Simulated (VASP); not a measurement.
# HgC4F6 (P-1) in VASP: single point with PBE+D3(BJ)

Aim: the single point of HgC4F6 with PBE+D3(BJ).

All numbers are computed with VASP 6.6.1; they aren't measurements. Logs are shortened: lines on timing, memory, paths and dates and some standing lists are left out, and cuts for length are marked.

**1. The cell of the first run**

The typed cell holds 11 atoms: a = 5.076 Å, b = 5.930 Å, c = 6.767 Å, α = 103.81°, β = 109.09°, γ = 107.82°.

**2. Single point, PBE+D3(BJ)**

Contents of INCAR:

```
SYSTEM = HgC4F6
  PREC = Accurate
  ENCUT = 520
  EDIFF = 1E-6
  ISMEAR = 0
  SIGMA = 0.02
  LREAL = .False.
  LASPH = .True.
  NELM = 60
  ALGO = Normal
  ISIF = 2
  LWAVE = .False.
  LCHARG = .False.
  GGA = PE
  IVDW = 12
  NBANDS = 46
```

Contents of KPOINTS:

```
regular mesh
0
Gamma
  6 4 4
  0 0 0
```

Contents of POSCAR:

```
HgC4F6
1.0
    5.0757603749     -0.0372037183     -0.0362352283
   -1.7735444986      5.6590401168      0.0129787694
   -2.1887766756     -2.3917373316      5.9395100362
Hg C F
1 4 6
Direct
    0.0000000000      0.0000000000      0.0000000000
    0.2095280638      0.1337346122      0.8101137541
    0.7904719362      0.8662653878      0.1898862459
    0.1919456283      0.3229366346      0.7393392956
    0.8080543717      0.6770633654      0.2606607044
    0.3839360094      0.0200626375      0.7486658800
    0.6160639906      0.9799373625      0.2513341200
    0.3297246635      0.4093851807      0.6192680247
    0.6702753365      0.5906148193      0.3807319753
    0.0291330873      0.4501373755      0.7824856762
    0.9708669127      0.5498626245      0.2175143238
```

Potentials or basis: VASP PAW PBE potentials, release 64 (Hg, C, F).

Command:

```console
$ cat potpaw_PBE.64/Hg/POTCAR potpaw_PBE.64/C/POTCAR potpaw_PBE.64/F/POTCAR > POTCAR
$ mpirun -np 1 vasp_std > vasp.out
```

OUTCAR:

```text
SYSTEM = HgC4F6
   PREC = Accurate
   ENCUT = 520
   EDIFF = 1E-6
   ISMEAR = 0
   LREAL = .False.
   LASPH = .True.
   NELM = 60
   ISIF = 2
   GGA = PE
   IVDW = 12
 IVDW          = 12

 ion  position               nearest neighbor table
   1  0.000  0.000  0.000-   2 2.07   3 2.07
   2  0.210  0.134  0.810-   4 1.34   6 1.37   1 2.07
   3  0.790  0.866  0.190-   5 1.34   7 1.37   1 2.07
   4  0.192  0.323  0.739-   8 1.33  10 1.33   2 1.34
   5  0.808  0.677  0.261-   9 1.33  11 1.33   3 1.34
   6  0.384  0.020  0.749-   2 1.37
   7  0.616  0.980  0.251-   3 1.37
   8  0.330  0.409  0.619-   4 1.33
   9  0.670  0.591  0.381-   5 1.33
  10  0.029  0.450  0.782-   4 1.33
  11  0.971  0.550  0.218-   5 1.33

  LATTYP: Found a triclinic cell.
 ALAT       =     6.7667518256
 B/A-ratio  =     1.4329984297
 C/A-ratio  =     0.8764117272
 COS(alpha) =     0.0063099782
 COS(beta)  =     0.2386236674
 COS(gamma) =     0.8690767339

  Lattice vectors:

 A1 = (  -2.1887766756,  -2.3917373316,   5.9395100362)
 A2 = (  -7.2645370505,  -2.3545336133,   5.9757452645)
 A3 = (   1.7735444986,  -5.6590401168,  -0.0129787694)

Analysis of symmetry for initial positions (statically):
=====================================================================
 Subroutine PRICEL returns:
 Original cell was already a primitive cell.

 Routine SETGRP: Setting up the symmetry group for a
 triclinic supercell.

 Subroutine GETGRP returns: Found  2 space group operations
 (whereof  2 operations were pure point group operations)
 out of a pool of  2 trial point group operations.

The static configuration has the point symmetry S_2 .

Analysis of symmetry for dynamics (positions and initial velocities):
=====================================================================
 Subroutine PRICEL returns:
 Original cell was already a primitive cell.

 Routine SETGRP: Setting up the symmetry group for a
 triclinic supercell.

 Subroutine GETGRP returns: Found  2 space group operations
 (whereof  2 operations were pure point group operations)
 out of a pool of  2 trial point group operations.

The dynamic configuration has the point symmetry S_2 .

 Subroutine INISYM returns: Found  2 space group operations
 (whereof  2 operations are pure point group operations),
 and found     1 'primitive' translations

[... 119 lines left out ...]
   ISYM   =      2    0-nonsym 1-usesym 2-fastsym
   POTIM  = 0.5000    time-step for ionic-motion
   TEBEG  =    0.0;   TEEND  =   0.0 temperature during run
   PSTRESS=    0.0 pullay stress
   NELECT =      70.0000    total number of electrons
   NUPDOWN=      -1.0000    fix difference up-down
   EMIN   =  10.00;   EMAX   =-10.00  energy-range for DOS
   EFERMI =   0.00;   METHOD = LEGACY
   ISMEAR =     0;   SIGMA  =   0.02  broadening in eV -4-tet -1-fermi 0-gaus
   EFERMI_NEDOS =   21; number of points for ismear=-14 and -15
   IALGO  =     38    algorithm
   IMIX   =      4    mixing-type and parameters
     AMIX     =   0.40;   BMIX     =  1.00
     AMIX_MAG =   1.60;   BMIX_MAG =  1.00
  volume/ion in A,a.u.               =      15.43       104.15
  Fermi-wavevector in a.u.,A,eV,Ry     =   1.218485  2.302603 20.200658  1.484706
  Thomas-Fermi vector in A             =   2.353770
   LORBIT       =      0    0 simple, 1 ext, 2 COOP (PROOUT), +10 PAW based schemes
   GGA     = PE    functional components
   LHFCALC =     F    Hartree Fock is set to
   AEXX    =    0.0000 exact exchange contribution
   IVDW    =    12    specifies the selected vdW correction
   LEPSILON=     F    determine dielectric tensor
   LRPA    =     F    only Hartree local field effects (RPA)
 non-spin polarized calculation
 Gauss-broadening in eV      SIGMA  =   0.02
  energy-cutoff  :      520.00
  volume of cell :      169.77
 maximum number of plane-waves:      4595
 NGX is ok and might be reduce to    40

 number of electron      70.0000015 magnetization

 Free energy of the ion-electron system (eV)
  ---------------------------------------------------
  ext. energy  EPLUGINS =         0.00000000
  ---------------------------------------------------
  free energy    TOTEN  =       -56.55342745 eV

  energy without entropy =      -56.55342745  energy(sigma->0) =      -56.55342745

 E-fermi :  -0.5095     XC(G=0):  -8.1430

 val. band max:       -0.6309208960   @ k =   0.5000  -0.0000   0.5000
 cond. band min:       2.9582076270   @ k =   0.5000   0.5000  -0.0000
 fundamental gap:      3.5891285230
 Fermi energy:        -0.5095020990

 k-point     1 :       0.0000    0.0000    0.0000
  band No.  band energies     occupation
      1     -27.6140      2.00000
      2     -27.5557      2.00000
      3     -26.1022      2.00000
      4     -26.0828      2.00000
      5     -25.7607      2.00000
      6     -25.7336      2.00000
[... 1165 lines left out ...]
     45       8.6125      0.00000
     46       9.3110      0.00000

 [... further k-points ...]

------------------------ aborting loop because EDIFF is reached ----------------------------------------

 Edisp (eV)   -0.82663

 E8    (eV) :    -0.2497

  FORCE on cell =-STRESS in cart. coord.  units (eV):
  Direction    XX          YY          ZZ          XY          YZ          ZX
  --------------------------------------------------------------------------------------
  -------------------------------------------------------------------------------------
  Total       1.91264     0.68414     0.31901    -0.13346    -0.40439    -1.02771
  in kB      18.05020     6.45648     3.01059    -1.25947    -3.81640    -9.69879
  external pressure =        9.17 kB  Pullay stress =        0.00 kB

 VOLUME and BASIS-vectors are now :
 -----------------------------------------------------------------------------
  energy-cutoff  :      520.00
  volume of cell :      169.77
      direct lattice vectors                 reciprocal lattice vectors
     5.075760375 -0.037203718 -0.036235228     0.198167607  0.061881141  0.097945464
    -1.773544499  5.659040117  0.012978769     0.001812078  0.177111219  0.071987377
    -2.188776676 -2.391737332  5.939510036     0.001205003 -0.000009497  0.168804289

 POSITION                                       TOTAL-FORCE (eV/Angst)
 -----------------------------------------------------------------------------------
      0.00000      0.00000      0.00000         0.000000      0.000000     -0.000000
     -0.94683     -1.18856      4.80582        -0.205531      0.199214      0.007647
      2.06027      4.41866      1.11043         0.205531     -0.199214     -0.007647
     -1.21672      0.05206      4.38855         0.097959     -0.423175      0.140285
      2.33016      3.17803      1.52770        -0.097959      0.423175     -0.140285
      0.27452     -1.69136      4.43306         0.311167     -0.129852     -0.089674
      0.83892      4.92146      1.48320        -0.311167      0.129852      0.089674
     -0.40790      0.82333      3.67151         0.262737      0.250029     -0.234650
      1.52134      2.40677      2.24474        -0.262737     -0.250029      0.234650
     -2.36315      0.67476      4.65237        -0.367476      0.198430      0.087011
      3.47659      2.55534      1.26389         0.367476     -0.198430     -0.087011
 -----------------------------------------------------------------------------------
    total drift:                               -0.000000     -0.000000     -0.000000

  FREE ENERGIE OF THE ION-ELECTRON SYSTEM (eV)
  ---------------------------------------------------
  free  energy   TOTEN  =       -57.3800552933 eV

  energy  without entropy=      -57.3800552933  energy(sigma->0) =      -57.38005529
```

Wall time 5.5 min (1 thread of Intel Xeon Platinum 8259CL at 2.50GHz (Skylake/Cascade Lake), shared host); peak memory 0.52 GiB.

What came out:

* Free energy: -57.3801 eV
* Pressure: 0.9 GPa
* Largest force: 0.456 eV/Å
* Band gap on the k mesh: 3.59 eV (least direct gap 3.91 eV)
* Dispersion energy per atom: -0.075 eV

Forces in eV/Å, atoms in the order of the input:
```
Hg   0.000  0.000  0.000
C   -0.206  0.199  0.008
C    0.206 -0.199 -0.008
C    0.098 -0.423  0.140
C   -0.098  0.423 -0.140
F    0.311 -0.130 -0.090
F   -0.311  0.130  0.090
F    0.263  0.250 -0.235
F   -0.263 -0.250  0.235
F   -0.367  0.198  0.087
F    0.367 -0.198 -0.087
```

Levels at points of the mesh, in eV from the valence-band top:
```
           k point  band 31  band 32  band 33  band 34  band 35  band 36  band 37  band 38  band 39  band 40
(0.00, 0.00, 0.00)    -4.45    -2.81    -1.91    -0.46    -0.38     4.28     4.63     5.29     5.62     6.39
(0.50, 0.00, 0.00)    -4.33    -2.88    -1.76    -0.63    -0.12     3.80     4.59     5.20     5.50     6.19
(0.00, 0.50, 0.00)    -4.39    -2.85    -1.87    -0.71    -0.10     3.82     4.88     5.13     5.34     6.34
(0.50, 0.50, 0.00)    -4.24    -2.88    -1.78    -0.41    -0.38     3.59     4.34     5.11     5.64     6.10
(0.00, 0.00, 0.50)    -4.40    -2.75    -1.94    -0.50    -0.32     3.85     5.05     5.23     5.66     6.32
(0.50, 0.00, 0.50)    -4.35    -2.91    -1.74    -0.65     0.00     3.92     4.47     5.22     5.31     6.05
(0.00, 0.50, 0.50)    -4.32    -2.85    -1.91    -0.69    -0.01     3.91     4.92     5.30     5.33     5.76
(0.50, 0.50, 0.50)    -4.21    -2.85    -1.75    -0.41    -0.37     3.64     4.13     5.24     5.59     6.15
```

Caveat: spin-orbit coupling is left out, which moves the levels of the heavy elements. A k mesh can miss the band edges.
